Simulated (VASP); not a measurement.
Input of a VASP 6.6.1 run:

The input INCAR:

```
PREC = Accurate
ENCUT = 600
EDIFF = 1E-6
ISMEAR = 0
SIGMA = 0.1
LREAL = F
LASPH = T
NELM = 200
ALGO = Normal
ISIF = 2
LWAVE = F
LCHARG = F
GGA = PE
NBANDS = 24
GGA_COMPAT = F
LMAXMIX = 6
```

KPOINTS

```
regular mesh
0
Gamma
  6 6 2
```

POSCAR

```
HoZnO2
1.0
    4.1325495151      0.0000000000      0.0000000000
   -2.0662747575      3.5788928625      0.0000000000
    0.0000000000      0.0000000000      7.5584244925
Ho Zn O
1 1 2
Direct
    0.0000000000      0.0000000000      0.5000000000
    0.0000000000      0.0000000000      0.0000000000
    0.0000000000      0.0000000000      0.2310574850
    0.0000000000      0.0000000000      0.7689425150
```

Potentials or basis: VASP PAW PBE potentials, release 64 (Ho_3, Zn, O), 4f in core.

Run with:

```console
$ cat potpaw_PBE.64/Ho_3/POTCAR potpaw_PBE.64/Zn/POTCAR potpaw_PBE.64/O/POTCAR > POTCAR
$ mpirun -np 1 vasp_std > vasp.out
```

Question: Estimate the pressure.

Answer: 0.7 GPa.

Question: Estimate the largest force.

Answer: 0.005 eV/Å.

Stress tensor (GPa, compression positive):
```
0.00 0.00 0.00
0.00 0.00 0.00
0.00 0.00 2.21
```

Caveat: the k points lie up to 0.42 Å⁻¹ apart, too coarse for converged energies and pressures of a metal; spin-orbit coupling is left out, which moves the levels of the heavy elements; the 4f electrons are frozen in the core, so they carry no moment and show no levels; an odd number of electrons without spin polarisation forces a metal; a magnetic or distorted state may lie lower; the run has no spin polarisation. Spin polarisation is off, so any magnetic state and its effect on volume and gap are missing.

The PBE single point behind this (4 atoms in its input) took 40 s of wall time on one MPI rank of AMD EPYC 9R45 (Zen 5). The host was shared, so the time is rough.
